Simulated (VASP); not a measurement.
A run of VASP 6.6.1 is set up as follows.

Contents of INCAR:

```
SYSTEM = SnTe
PREC = Accurate
ENCUT = 400
EDIFF = 1E-8
ISMEAR = -1
SIGMA = 0.02
LREAL = .False.
LASPH = .True.
NELM = 120
ALGO = Normal
ISIF = 2
LWAVE = .False.
LCHARG = .False.
GGA = PS
LEFG = .True.
NBANDS = 17
GGA_COMPAT = .False.
```

Contents of KPOINTS:

```
regular mesh
0
Gamma
  3 3 3
  0 0 0
```

POSCAR

```
SnTe
1.0
    0.0000000000      3.1508500000      3.1508500000
    3.1508500000      0.0000000000      3.1508500000
    3.1508500000      3.1508500000      0.0000000000
Sn Te
1 1
Direct
    0.0000000000      0.0000000000      0.0000000000
    0.5000000000      0.5000000000      0.5000000000
```

Potentials or basis: VASP PAW PBE potentials, release 64 (Sn_d, Te).

Command:

```sh
$ cat potpaw_PBE.64/Sn_d/POTCAR potpaw_PBE.64/Te/POTCAR > POTCAR
$ mpirun -np 1 vasp_std > vasp.out
```

Question: Estimate the pressure.

Answer: -0.4 GPa.

Caveat: the k points lie up to 0.58 Å⁻¹ apart; the PAW data sets were made with another functional, which shifts forces and pressure a little.

Timing: the VASP run behind this (2 atoms in its input) took 8.4 s of wall time on one MPI rank of Intel Xeon 8481C. The host was shared, so the time is rough.
